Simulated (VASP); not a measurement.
# ZrCo3B2 (P1) in VASP: single point with LDA

Aim: the single point of ZrCo3B2 with LDA.

Program: VASP 6.6.1. These are calculated values, not measurements. Logs are shortened: lines on timing, memory, paths and dates and some standing lists are left out, and cuts for length are marked.

## 1. The cell of the first run

The typed cell holds 6 atoms: a = 4.949 Å, b = 5.006 Å, c = 3.108 Å, α = 91.63°, β = 90.16°, γ = 60.42°.

## 2. Single point, LDA

POSCAR reads:

```
ZrCo3B2
1.0
    2.4761860000      4.2849110000     -0.0067770000
   -2.5330100000      4.3177190000     -0.0708150000
    0.0400710000     -0.0280320000      3.1079490000
Zr Co B
1 3 2
Direct
    0.9826000000      0.9891590000      0.0084590000
    0.4998420000      0.4194780000      0.5394750000
    0.4605180000      0.0488920000      0.5351380000
    0.9827160000      0.5013980000      0.5303150000
    0.3324980000      0.3405140000      0.0266880000
    0.7220610000      0.6504270000      0.9672490000
```

INCAR.step1 reads:

```
SYSTEM = ZrCo3B2
  PREC = Accurate
  ENCUT = 520
  EDIFF = 1E-6
  ISMEAR = -1
  SIGMA = 0.1
  LREAL = .FALSE.
  LASPH = .TRUE.
  NELM = 120
  ALGO = Normal
  ISIF = 2
  LWAVE = .FALSE.
  LCHARG = .TRUE.
  LMAXMIX = 4
  GGA = CA
  NBANDS = 32
  GGA_COMPAT = .FALSE.
  NEDOS = 2001
  LORBIT = 11
```

KPOINTS.step1 reads:

```
Automatic mesh
0
Gamma
  4 4 6
  0 0.5 0
```

INCAR.step2 reads:

```
SYSTEM = ZrCo3B2
  PREC = Accurate
  ENCUT = 520
  EDIFF = 1E-6
  ISMEAR = -5
  SIGMA = 0.1
  LREAL = .FALSE.
  LASPH = .TRUE.
  NELM = 120
  ALGO = Normal
  ISIF = 2
  LWAVE = .FALSE.
  LCHARG = .FALSE.
  LMAXMIX = 4
  GGA = CA
  LORBIT = 11
  NEDOS = 2001
  ICHARG = 11
  GGA_COMPAT = .FALSE.
```

KPOINTS.step2 reads:

```
Automatic mesh
0
G
  6 6 9
  0 0 0
```

Potentials or basis: VASP PAW LDA potentials, release 64 (Zr_sv, Co, B).

Run with:

```console
> cat potpaw_LDA.64/Zr_sv/POTCAR potpaw_LDA.64/Co/POTCAR potpaw_LDA.64/B/POTCAR > POTCAR
> cp INCAR.step1 INCAR
> cp KPOINTS.step1 KPOINTS
> mpirun -np 1 vasp_std > vasp.out
> cp INCAR.step2 INCAR
> cp KPOINTS.step2 KPOINTS
> mpirun -np 1 vasp_std > vasp.out
```

OUTCAR:

```text
SYSTEM = ZrCo3B2
   PREC = Accurate
   ENCUT = 520
   EDIFF = 1E-6
   ISMEAR = -5
   LREAL = .FALSE.
   LASPH = .TRUE.
   NELM = 120
   ISIF = 2
   GGA = CA
   LORBIT = 11
   ICHARG = 11

 ion  position               nearest neighbor table
   1  0.983  0.989  0.008-   6 2.59   2 2.75   2 2.79   5 2.80   4 2.82   5 2.83   3 2.86   6 2.91
                             3 2.93   3 2.95   4 2.97   4 3.00   4 3.00   3 3.00   5 3.02   2 3.06
   2  0.500  0.419  0.539-   5 1.87   5 1.91   3 1.96   6 2.34   4 2.38   4 2.62   1 2.75   1 2.79
                             3 3.06   1 3.06   1 3.23
   3  0.461  0.049  0.535-   5 1.96   2 1.96   5 2.06   6 2.25   4 2.33   6 2.46   4 2.68   1 2.86
                             1 2.93   1 2.95   1 3.00   2 3.06
   4  0.983  0.501  0.530-   6 1.75   6 2.10   5 2.16   5 2.17   3 2.33   2 2.38   2 2.62   3 2.68
                             1 2.82   1 2.97   1 3.00   1 3.00
   5  0.332  0.341  0.027-   2 1.87   2 1.91   3 1.96   3 2.06   4 2.16   4 2.17   1 2.80   1 2.83
                             1 3.02
   6  0.722  0.650  0.967-   4 1.75   4 2.10   3 2.25   2 2.34   3 2.46   1 2.59   1 2.91

  LATTYP: Found a triclinic cell.
 ALAT       =     5.0063811069
 B/A-ratio  =     0.9885263849
 C/A-ratio  =     0.6208743692
 COS(alpha) =     0.0027273006
 COS(beta)  =     0.0284435216
 COS(gamma) =     0.4935897659

  Lattice vectors:

 A1 = (  -2.5330100000,   4.3177190000,  -0.0708150000)
 A2 = (   2.4761860000,   4.2849110000,  -0.0067770000)
 A3 = (  -0.0400710000,   0.0280320000,  -3.1079490000)

Analysis of symmetry for initial positions (statically):
=====================================================================
 Subroutine PRICEL returns:
 Original cell was already a primitive cell.

 Routine SETGRP: Setting up the symmetry group for a
 triclinic supercell.

 Subroutine GETGRP returns: Found  1 space group operations
 (whereof  1 operations were pure point group operations)
 out of a pool of  2 trial point group operations.

The static configuration has the point symmetry C_1 .

Analysis of symmetry for dynamics (positions and initial velocities):
=====================================================================
 Subroutine PRICEL returns:
 Original cell was already a primitive cell.

 Routine SETGRP: Setting up the symmetry group for a
 triclinic supercell.

 Subroutine GETGRP returns: Found  1 space group operations
 (whereof  1 operations were pure point group operations)
 out of a pool of  2 trial point group operations.

The dynamic configuration has the point symmetry C_1 .

 Subroutine INISYM returns: Found  1 space group operations
 (whereof  1 operations are pure point group operations),
 and found     1 'primitive' translations

----------------------------------------------------------------------------------------

                                     Primitive cell

  volume of cell :      66.9450

  direct lattice vectors                    reciprocal lattice vectors
     2.476186000  4.284911000 -0.006777000     0.200422240  0.117553650 -0.001523788
    -2.533010000  4.317719000 -0.070815000    -0.198925929  0.114962017  0.003601660
     0.040071000 -0.028032000  3.107949000    -0.004095523  0.002875754  0.321834343

  length of vectors
     4.948939817  5.006381107  3.108333712     0.232358036  0.229784165  0.321873248

  position of ions in fractional coordinates (direct lattice)
     0.982600000  0.989159000  0.008459000
     0.499842000  0.419478000  0.539475000
     0.460518000  0.048892000  0.535138000
     0.982716000  0.501398000  0.530315000
     0.332498000  0.340514000  0.026688000
     0.722061000  0.650427000  0.967249000

  ion indices of the primitive-cell ions
   primitive index   ion index
                 1           1
                 2           2
                 3           3
                 4           4
                 5           5
                 6           6

----------------------------------------------------------------------------------------

 KPOINTS: Automatic mesh

Automatic generation of k-mesh.
 Grid dimensions read from file:
 generate k-points for:    6    6    9

 Generating k-lattice:

  Cartesian coordinates                     Fractional coordinates (reciprocal lattice)
     0.033403707  0.019592275 -0.000253965     0.166666667 -0.000000000  0.000000000
    -0.033154322  0.019160336  0.000600277    -0.000000000  0.166666667  0.000000000
    -0.000455058  0.000319528  0.035759371    -0.000000000  0.000000000  0.111111111

  Length of vectors
     0.038726339  0.038297361  0.035763694

  Shift w.r.t. Gamma in fractional coordinates (k-lattice)
     0.000000000  0.000000000  0.000000000

 TETIRR: Found    972 inequivalent tetrahedra from     1944

 Subroutine IBZKPT returns following result:
 ===========================================

 Found    164 irreducible k-points:

 Following reciprocal coordinates:
            Coordinates               Weight
  0.000000  0.000000  0.000000      1.000000
  0.166667 -0.000000  0.000000      2.000000
  0.333333 -0.000000  0.000000      2.000000
  0.500000  0.000000  0.000000      1.000000
  0.000000  0.166667 -0.000000      2.000000
  0.166667  0.166667  0.000000      2.000000
[... 16 lines left out ...]
  0.333333 -0.000000  0.111111      2.000000
  0.500000 -0.000000  0.111111      2.000000
 [... further k-points ...]
   k-points           NKPTS =    164   k-points in BZ     NKDIM =    164   number of bands    NBANDS=     27
   number of dos      NEDOS =   2001   number of ions     NIONS =      6
   total plane-waves  NPLWV =  38400
   dimension x,y,z NGX =    40 NGY =   40 NGZ =   24
   dimension x,y,z NGXF=    80 NGYF=   80 NGZF=   48
   ions per type =               1   3   2
   NGX,Y,Z   is equivalent  to a cutoff of  13.44, 13.28, 12.84 a.u.
   NGXF,Y,Z  is equivalent  to a cutoff of  26.87, 26.57, 25.67 a.u.
 SYSTEM =  ZrCo3B2
   PREC   = accura    normal or accurate (medium, high low for compatibility)
   ISTART =      0    job   : 0-new  1-cont  2-samecut
   ICHARG =     11    charge: 1-file 2-atom 10-const
   ISPIN  =      1    spin polarized calculation?
   LNONCOLLINEAR =      F non collinear calculations
   LSORBIT =      F    spin-orbit coupling
   LASPH  =      T    aspherical Exc in radial PAW
   ENCUT  =  520.0 eV  38.22 Ry    6.18 a.u.   9.20  9.31  5.78*2*pi/ulx,y,z
   NELM   =    120;   NELMIN=  2; NELMDL=  0     # of ELM steps
   EDIFF  = 0.1E-05   stopping-criterion for ELM
   LREAL  =      F    real-space projection
   EDIFFG = 0.1E-04   stopping-criterion for IOM
   NSW    =      0    number of steps for IOM
   IBRION =     -1    ionic relax: 0-MD 1-quasi-New 2-CG
   NFREE  =      0    steps in history (QN), initial steepest desc. (CG)
   ISIF   =      2    stress and relaxation
   ISYM   =      2    0-nonsym 1-usesym 2-fastsym
   POTIM  = 0.5000    time-step for ionic-motion
   TEBEG  =    0.0;   TEEND  =   0.0 temperature during run
   PSTRESS=    0.0 pullay stress
   NELECT =      45.0000    total number of electrons
   NUPDOWN=      -1.0000    fix difference up-down
   EMIN   =  10.00;   EMAX   =-10.00  energy-range for DOS
   EFERMI =   0.00;   METHOD = LEGACY
   ISMEAR =    -5;   SIGMA  =   0.10  broadening in eV -4-tet -1-fermi 0-gaus
   EFERMI_NEDOS =   21; number of points for ismear=-14 and -15
   IALGO  =     38    algorithm
   IMIX   =      4    mixing-type and parameters
     AMIX     =   0.40;   BMIX     =  1.00
     AMIX_MAG =   1.60;   BMIX_MAG =  1.00
  volume/ion in A,a.u.               =      11.16        75.29
  Fermi-wavevector in a.u.,A,eV,Ry     =   1.434079  2.710016 27.981491  2.056582
  Thomas-Fermi vector in A             =   2.553527
   LORBIT       =     11    0 simple, 1 ext, 2 COOP (PROOUT), +10 PAW based schemes
   GGA     = CA    functional components
   LHFCALC =     F    Hartree Fock is set to
   AEXX    =    0.0000 exact exchange contribution
   IVDW    =     0    specifies the selected vdW correction
   LEPSILON=     F    determine dielectric tensor
   LRPA    =     F    only Hartree local field effects (RPA)
 non-spin polarized calculation
 Fermi weights with tetrahedron method with Bloechl corrections
  energy-cutoff  :      520.00
  volume of cell :       66.94
 maximum number of plane-waves:      1816
 NGX is ok and might be reduce to    40

 number of electron      45.0000001 magnetization

 Free energy of the ion-electron system (eV)
  ---------------------------------------------------
  ext. energy  EPLUGINS =         0.00000000
  ---------------------------------------------------
  free energy    TOTEN  =       -49.41952146 eV

  energy without entropy =      -49.41952146  energy(sigma->0) =      -49.41952146

 E-fermi :   9.4780     XC(G=0): -12.7884

 val. band max:        9.4819811242   @ k =  -0.1667   0.1667   0.3333
 cond. band min:       9.3788238969   @ k =   0.1667   0.0000   0.4444
 fundamental gap:     -0.1031572273
 Fermi energy:         9.4779903918

 k-point     1 :       0.0000    0.0000    0.0000
  band No.  band energies     occupation
      1     -39.3042      2.00000
      2     -17.5169      2.00000
      3     -17.4951      2.00000
      4     -17.1035      2.00000
      5      -1.3208      2.00000
      6       2.9846      2.00000
[... 19 lines left out ...]
     26      10.8247      0.00000
     27      11.2374      0.00000

 k-point     2 :       0.1667   -0.0000    0.0000
  band No.  band energies     occupation
      1     -39.3040      2.00000
      2     -17.5211      2.00000
      3     -17.4966      2.00000
      4     -17.1037      2.00000
      5      -1.1143      2.00000
      6       2.3155      2.00000
[... 19 lines left out ...]
     26      10.7636      0.00000
     27      11.4499      0.00000

 k-point     3 :       0.3333   -0.0000    0.0000
  band No.  band energies     occupation
      1     -39.3038      2.00000
      2     -17.5296      2.00000
      3     -17.4994      2.00000
      4     -17.1042      2.00000
      5      -0.5430      2.00000
      6       1.3439      2.00000
[... 19 lines left out ...]
     26      11.1633      0.00000
     27      11.7181      0.00000

 k-point     4 :       0.5000    0.0000    0.0000
  band No.  band energies     occupation
      1     -39.3036      2.00000
      2     -17.5339      2.00000
      3     -17.5008      2.00000
      4     -17.1044      2.00000
      5       0.0859      2.00000
      6       0.5947      2.00000
[... 19 lines left out ...]
     26      11.6709      0.00000
     27      12.0518      0.00000
[... 516 lines left out ...]
      4     -17.1861      2.00000
      5      -0.9451      2.00000
      6       2.4043      2.00000
[... 19 lines left out ...]
     26      10.6952      0.00000
     27      11.1506      0.00000

 k-point    23 :       0.3333   -0.0000    0.1111
  band No.  band energies     occupation
      1     -39.2959      2.00000
      2     -17.5197      2.00000
      3     -17.4902      2.00000
      4     -17.1862      2.00000
      5      -0.3925      2.00000
      6       1.4811      2.00000
[... 19 lines left out ...]
     26      11.1039      0.00000
     27      11.4021      0.00000

 k-point    24 :       0.5000   -0.0000    0.1111
  band No.  band energies     occupation
      1     -39.2958      2.00000
      2     -17.5237      2.00000
      3     -17.4914      2.00000
      4     -17.1863      2.00000
      5       0.2220      2.00000
      6       0.7497      2.00000
[... 19 lines left out ...]
     26      11.2705      0.00000
     27      12.1003      0.00000

 [... further k-points ...]

------------------------ aborting loop because EDIFF is reached ----------------------------------------

  FORCE on cell =-STRESS in cart. coord.  units (eV):
  Direction    XX          YY          ZZ          XY          YZ          ZX
  --------------------------------------------------------------------------------------
  -------------------------------------------------------------------------------------
  Total       -5.2355698      1.3466906     -1.1931535     -2.3577422     -1.0827246     -3.4047521
  in kB     -125.3015490     32.2300004    -28.5554359    -56.4272389    -25.9125693    -81.4850575
  external PRESSURE =     -40.5423282 kB  Pullay stress =       0.0000000 kB

 VOLUME and BASIS-vectors are now :
 -----------------------------------------------------------------------------
  energy-cutoff  :      520.00
  volume of cell :       66.94
      direct lattice vectors                 reciprocal lattice vectors
     2.476186000  4.284911000 -0.006777000     0.200422240  0.117553650 -0.001523788
    -2.533010000  4.317719000 -0.070815000    -0.198925929  0.114962017  0.003601660
     0.040071000 -0.028032000  3.107949000    -0.004095523  0.002875754  0.321834343

 POSITION                                       TOTAL-FORCE (eV/Angst)
 -----------------------------------------------------------------------------------
     -0.07211      8.48103     -0.05042         0.347520      0.742538      0.222407
      0.19678      3.93784      1.64357        -2.929362      7.818695     -0.279528
      1.03793      2.16938      1.65660         4.966134     -5.961315     -0.493828
      1.18459      6.36088      1.60603         0.143536      0.114994     -2.272231
     -0.03813      2.89422      0.05658        -0.584497     -1.212891      0.385507
      0.17918      5.87521      2.95521        -1.943331     -1.502021      2.437674
 -----------------------------------------------------------------------------------
    total drift:                               -0.012628      0.005130     -0.008713

  FREE ENERGIE OF THE ION-ELECTRON SYSTEM (eV)
  ---------------------------------------------------
  free  energy   TOTEN  =       -49.4195214602 eV

  energy  without entropy=      -49.4195214602  energy(sigma->0) =      -49.41952146

 total charge

# of ion       s       p       d       tot
------------------------------------------
    1        2.186   5.990   1.529   9.705
    2        0.567   0.668   7.543   8.777
    3        0.529   0.630   7.494   8.653
    4        0.533   0.686   7.533   8.752
    5        0.725   1.168   0.000   1.892
    6        0.714   1.031   0.000   1.745
--------------------------------------------------
tot          5.254  10.171  24.098  39.524
```

Wall time 6.3 min (1 thread of Intel Xeon 8259CL, shared host); peak memory 0.39 GiB.

Results:

| Quantity | Value |
| --- | --- |
| Valence electrons inside the program's atomic spheres | Zr 9.71; Co 8.78, 8.65, 8.75; B 1.89, 1.75 |

Levels at points of the mesh, in eV from the Fermi level:
| k point | band 18 | band 19 | band 20 | band 21 | band 22 | band 23 | band 24 | band 25 | band 26 | band 27 |
| --- | --- | --- | --- | --- | --- | --- | --- | --- | --- | --- |
| (0.00, 0.00, 0.00) | -1.24 | -0.76 | -0.47 | -0.31 | -0.18 | 0.19 | 0.31 | 0.90 | 1.35 | 1.76 |
| (0.50, 0.00, 0.00) | -1.72 | -1.24 | -1.02 | -0.52 | -0.34 | 0.01 | 0.62 | 1.01 | 2.19 | 2.57 |
| (0.00, 0.50, 0.00) | -1.70 | -1.45 | -0.95 | -0.68 | -0.59 | -0.14 | 0.56 | 1.10 | 1.80 | 2.49 |
| (0.50, 0.50, 0.00) | -1.62 | -1.42 | -0.87 | -0.71 | -0.54 | -0.25 | 0.53 | 1.15 | 1.88 | 2.94 |

Caveat: the k points lie up to 0.36 Å⁻¹ apart; the run has no spin polarisation. Spin polarisation is off, so any magnetic state and its effect on volume and gap are missing.
